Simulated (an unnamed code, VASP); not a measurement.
## S in VASP and in the unnamed code

```xyz
4
Lattice="3.3414 0.0000 0.0000 -1.6707 2.8937 0.0000 0.0000 0.0000 34.2334" Properties=species:S:1:pos:R:3 pbc="T T T"
S     1.6707    0.9646    9.2773
S     0.0000    1.9291    7.7586
S     0.0000    0.0000   10.7227
S     0.0000    1.9291   12.2414
```

Alike in both runs: functional PBE; dispersion D3(BJ); k mesh 6 × 6 × 1; occupations gaussian, width 0.1 eV; no spin polarisation.

The unnamed code relaxed the structure, and its values are those at the end. VASP's run is a single point on that final structure, the one shown.

```csv
,VASP,unnamed code
version,VASP 6.6.1,unnamed code
potentials or method,"VASP PAW PBE potentials, release 64 (S)","scalar-relativistic, plane waves, PAW"
plane-wave cutoff (eV),520,420
valence electrons in the cell,24,24
```

VASP gave:

| Item | Value |
| --- | --- |
| gap on the k mesh at the Fermi level (eV) | none |
| rms of the force components (eV/Å) | 0.006 |

Question: Which values does the unnamed code return?

Answer: gap on the k mesh at the Fermi level (eV): none; rms of the force components (eV/Å): 0.005.

A gap of «none» marks a metal or a gap that the smearing closes. The unnamed code's warnings: slab cell height set, structure snapped to symmetry.

The k mesh is coarse, so the values compare programs but aren't converged.

Run times:

- unnamed code: 101 s of wall time on 1 thread of an Intel Xeon at 2.5 GHz (Skylake/Cascade Lake), started by `dft run input.yaml --threads 1 --pin off --max-ram 2560MiB --backend cpu --events-out ev --progress --plain --runs-dir out`.

Each time is that of a single run on a host shared with other jobs, which can slow it. The unnamed code's time covers its whole relaxation, of 9 steps. The unnamed code was a development build. These times show the scale of the cost.
